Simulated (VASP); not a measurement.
Input of a VASP 6.6.1 run:

Contents of INCAR:

```
PREC     = Accurate       # precision mode
ENCUT    = 520            # plane-wave cutoff, eV
EDIFF    = 1E-6           # SCF threshold, eV
ISMEAR   = -1             # smearing method
SIGMA    = 0.01           # smearing width, eV
LREAL    = Auto         
LASPH    = True           # aspherical terms in the spheres
NELM     = 120            # most SCF steps
ALGO     = Normal         # electronic algorithm
ISIF     = 2              # what is computed and relaxed
LWAVE    = False          # write WAVECAR
LCHARG   = False          # write CHGCAR
GGA      = PE             # functional
NBANDS   = 87             # bands
GGA_COMPAT= False
```

Contents of KPOINTS:

```
regular mesh
0
Gamma
  1 1 1
```

Contents of POSCAR:

```
ZrSi15C15
1.0
   -4.3797050000      4.3797050000     -4.3797050000
    4.3797050000      4.3797050000      4.3797050000
    4.3797050000     -4.3797050000     -4.3797050000
Si Zr C
15 1 15
Direct
   -0.0023226450     -0.0027892290      0.6916761517
   -0.0011294140      0.2486028169      0.5013005442
   -0.0010808947      0.5014196162      0.2483692395
   -0.0063698354      0.7335162985     -0.0016619841
    0.2491053621     -0.0015912031      0.5013232626
    0.2487312502      0.5039411330      0.0005753812
    0.2518355688      0.7513573403      0.7530573406
    0.5019355185     -0.0015462229      0.2483814549
    0.5043883093      0.2482603280      0.0005377074
    0.5009959575      0.5005474113      0.7476669091
    0.5006963939      0.7468721067      0.5025473177
    0.7341162247     -0.0068318528     -0.0016864150
    0.7518573740      0.2513814287      0.7530749217
    0.7473392614      0.5002093748      0.5025361297
    0.7508426937      0.7503541905      0.2509389331
    0.2257727404      0.2252904020      0.2265434544
   -0.0010268956      0.2552702751      0.7554198285
    0.0013659596      0.5021108728      0.5021287963
   -0.0025772284      0.7523205330      0.2522568301
    0.2557209903     -0.0015368615      0.7553900320
    0.2508821941      0.2504191492      0.5199245155
    0.2500988080      0.5197618333      0.2507861831
    0.2500198073      0.7556566024     -0.0010340879
    0.5026222086      0.0009136460      0.5021371302
    0.5202288739      0.2495994593      0.2507401754
    0.5005470688      0.5000984085      0.0006260696
    0.5007442282      0.7492326538      0.7513675008
    0.7528175984     -0.0030771479      0.2522306868
    0.7561174782      0.2495508259     -0.0010456184
    0.7496646464      0.5002621181      0.7513612218
    0.7455714483      0.7450982429      0.4982473705
```

Potentials or basis: VASP PAW PBE potentials, release 64 (Si, Zr_sv, C).

Command:

```console
$ cat potpaw_PBE.64/Si/POTCAR potpaw_PBE.64/Zr_sv/POTCAR potpaw_PBE.64/C/POTCAR > POTCAR
$ mpirun -np 1 vasp_gam > vasp.out
```

Problem. Predict the largest force.

Solution. 0.044 eV/Å.

Problem. Estimate the band gap on the k mesh.

Solution. 0.74 eV.

Problem. Estimate the pressure.

Solution. 4.7 GPa.

Forces in eV/Å, atoms in the order of the input:
```
Si  -0.002  0.013  0.002
Si  -0.008  0.008 -0.002
Si  -0.009 -0.002 -0.009
Si   0.001  0.000 -0.005
Si   0.002  0.009  0.012
Si  -0.004 -0.009 -0.003
Si   0.001  0.004  0.004
Si   0.005 -0.001  0.011
Si   0.002 -0.011  0.002
Si  -0.004 -0.005  0.004
Si  -0.008 -0.005  0.000
Si   0.005 -0.001 -0.002
Si  -0.004  0.003  0.001
Si   0.000 -0.005  0.007
Si   0.007  0.000 -0.006
Zr  -0.015 -0.016  0.015
C   -0.006  0.002  0.008
C    0.005  0.000 -0.001
C    0.000 -0.006 -0.006
C   -0.007  0.001  0.001
C    0.023 -0.007 -0.030
C    0.029  0.029  0.015
C   -0.017 -0.003 -0.014
C   -0.002 -0.005  0.001
C   -0.011  0.021 -0.021
C   -0.001  0.005 -0.007
C   -0.012 -0.002 -0.005
C    0.011 -0.007  0.007
C    0.010 -0.001  0.014
C    0.009 -0.007  0.007
C    0.001 -0.003 -0.001
```

Caveat: the k points lie up to 1.01 Å⁻¹ apart.

The PBE single point behind this (31 atoms in its input) took 55 s of wall time on one MPI rank of AMD EPYC 7R43 (Zen 3). The host was shared with other jobs, which can slow a run.
